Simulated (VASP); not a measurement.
A run of VASP 6.6.1 is set up as follows.

File INCAR:

```
SYSTEM = Be24N
PREC = Accurate ; ENCUT = 520
EDIFF = 1E-7 ; ISMEAR = 0
SIGMA = 0.1 ; LREAL = Auto
LASPH = .TRUE. ; NELM = 60
ALGO = Normal ; ISIF = 2
LWAVE = .FALSE. ; LCHARG = .FALSE.
LDIPOL = .TRUE. ; IDIPOL = 3
DIPOL = 0.5 0.5 0.320 ; GGA = PE
NBANDS = 44
```

The input KPOINTS:

```
regular mesh
0
G
  6 4 1
  0 0 0
```

POSCAR

```
Be24N
1.0
    4.5254381414      0.0000000000      0.0000000000
    0.0000000000      7.1336190818      0.0000000000
    0.0000000000      0.0000000000     19.8685529820
Be N
24 1
Direct
    0.0000000000      0.3750000000      0.2013231665
    0.0000000000      0.8750000000      0.2013231665
    0.5000000000      0.3750000000      0.2013231665
    0.5000000000      0.8750000000      0.2013231665
    0.2500000000      0.1250000000      0.2341987732
    0.2500000000      0.6250000000      0.2341987732
    0.7500000000      0.1250000000      0.2341987732
    0.7500000000      0.6250000000      0.2341987732
    0.2500000000      0.3750000000      0.2999499864
    0.2500000000      0.8750000000      0.2999499864
    0.7500000000      0.3750000000      0.2999499864
    0.7500000000      0.8750000000      0.2999499864
    0.0000000000      0.1250000000      0.3268353587
    0.0000000000      0.6250000000      0.3268353587
    0.5000000000      0.1250000000      0.3268353587
    0.5000000000      0.6250000000      0.3268353587
    0.0000000000      0.3750000000      0.3993099160
    0.0000000000      0.8750000000      0.3993099160
    0.5000000000      0.3750000000      0.3993099160
    0.5000000000      0.8750000000      0.3993099160
    0.2500000000      0.1250000000      0.4211958963
    0.2500000000      0.6250000000      0.4211958963
    0.7500000000      0.1250000000      0.4211958963
    0.7500000000      0.6250000000      0.4211958963
    0.2500000000      0.2500000000      0.4785701174
```

Potentials or basis: VASP PAW PBE potentials, release 64 (Be, N).

Run with:

```console
$ cat potpaw_PBE.64/Be/POTCAR potpaw_PBE.64/N/POTCAR > POTCAR
$ mpirun -np 1 vasp_std > vasp.out
```

(1) Predict the band gap on the k mesh.

(2) Predict the largest force.

Answers

(1) zero (an odd number of electrons rules out a gap without spin polarisation).

(2) 3.356 eV/Å.

Time and hardware: the PBE single point behind this (25 atoms in its input) took 18 min on one MPI rank of Intel Xeon Platinum 8488C (Sapphire Rapids). The host was shared, so the time is rough.
